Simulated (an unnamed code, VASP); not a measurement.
Two plane-wave programs on MoSeO

```
CELL_PARAMETERS angstrom
3.01185 0.00000 0.00000
-1.50593 2.60834 0.00000
0.00000 0.00000 30.15497
ATOMIC_POSITIONS crystal
Mo 0.33333 0.66667 0.30567
O 0.66667 0.33333 0.34274
Se 0.66667 0.33333 0.24697
```

Change from the starting cell: hydrostatic strain -1.5%.

Alike in both runs: task single point; functional r2SCAN; k mesh 12 × 12 × 1; no spin polarisation.

|  | VASP | unnamed code |
| --- | --- | --- |
| version | VASP 6.6.1 | unnamed code |
| potentials or method | VASP PAW PBE potentials, release 64 (Mo_sv, O, Se) | plane waves, PAW |
| plane-wave cutoff (eV) | 520 | 500 |
| occupations | gaussian, width 0.01 eV | fixed |
| valence electrons in the cell | 26 | 36 |

|  | VASP | unnamed code | unnamed code less VASP |
| --- | --- | --- | --- |
| gap on the k mesh at the Fermi level (eV) | 1.12 | 1.12 | -0.004 |
| rms of the force components (eV/Å) | 0.033 | 0.001 | -0.0321 |

VASP's potentials were made for PBE, not for r2SCAN. Atom by atom the forces differ by 0.033 eV/Å (rms over components). VASP's potentials hold 26 valence electrons a cell and the unnamed code's 36, so a difference there can come from the potentials and not from the codes. The unnamed code's warnings: xc potential rough in thin density.

Time and hardware:

|  | VASP | unnamed code |
| --- | --- | --- |
| wall time | not given | 4.3 s |
| run on | 1 core | 4 threads |
| processor | Intel Xeon 6975P-C (Granite Rapids) | AMD EPYC 9R45 (Zen 5) |
| launch command | `mpirun -np 1 vasp_std > vasp.out` | `dft run input.yaml --threads 4 --pin off --max-ram 5529MiB --backend cpu --events-out ev --progress --plain --runs-dir out` |

Each time is that of a single run on a shared host, so it is rough. A time includes anything else that the run computed. The unnamed code was a development build. These times show the scale of the cost.
